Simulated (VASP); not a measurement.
Input of a VASP 6.6.1 run:

File INCAR:

```
ALGO = Normal
EDIFF = 1E-7
EDIFFG = -0.002
ENCUT = 500
GGA = CA
GGA_COMPAT = False
IBRION = 2
ISIF = 3
ISMEAR = 0
LASPH = True
LCHARG = False
LREAL = False
LWAVE = False
NELM = 120
NELMIN = 4
NSW = 100
PREC = Accurate
SIGMA = 0.02
```

File KPOINTS:

```
k-points
0
Gamma
  10 10 10
```

POSCAR

```
ZnS
1.0
    0.0000000000      2.6936828800      2.6936828800
    2.6936828800      0.0000000000      2.6936828800
    2.6936828800      2.6936828800      0.0000000000
Zn S
1 1
Direct
    0.0000000000      0.0000000000      0.0000000000
    0.2500000000      0.2500000000      0.2500000000
```

Potentials or basis: VASP PAW LDA potentials, release 64 (Zn, S).

Launch:

```console
$ cat potpaw_LDA.64/Zn/POTCAR potpaw_LDA.64/S/POTCAR > POTCAR
$ mpirun -np 1 vasp_std > vasp.out
```

(1) What does it give for the space group after relaxing (to 0.1 Å)?

(2) What does it give for the band gap on the k mesh?

(3) Estimate the relaxed cell.

## Answers

(1) F-43m (No. 216).

(2) 2.15 eV.

(3) a = 3.749 Å, b = 3.749 Å, c = 3.749 Å, α = 60.00°, β = 60.00°, γ = 60.00°.

Cost: the LDA cell relaxation behind this (2 atoms in its input) needed 45 s of wall time on one MPI rank of Intel Xeon (Emerald Rapids). The host was shared with other jobs, which can slow a run.
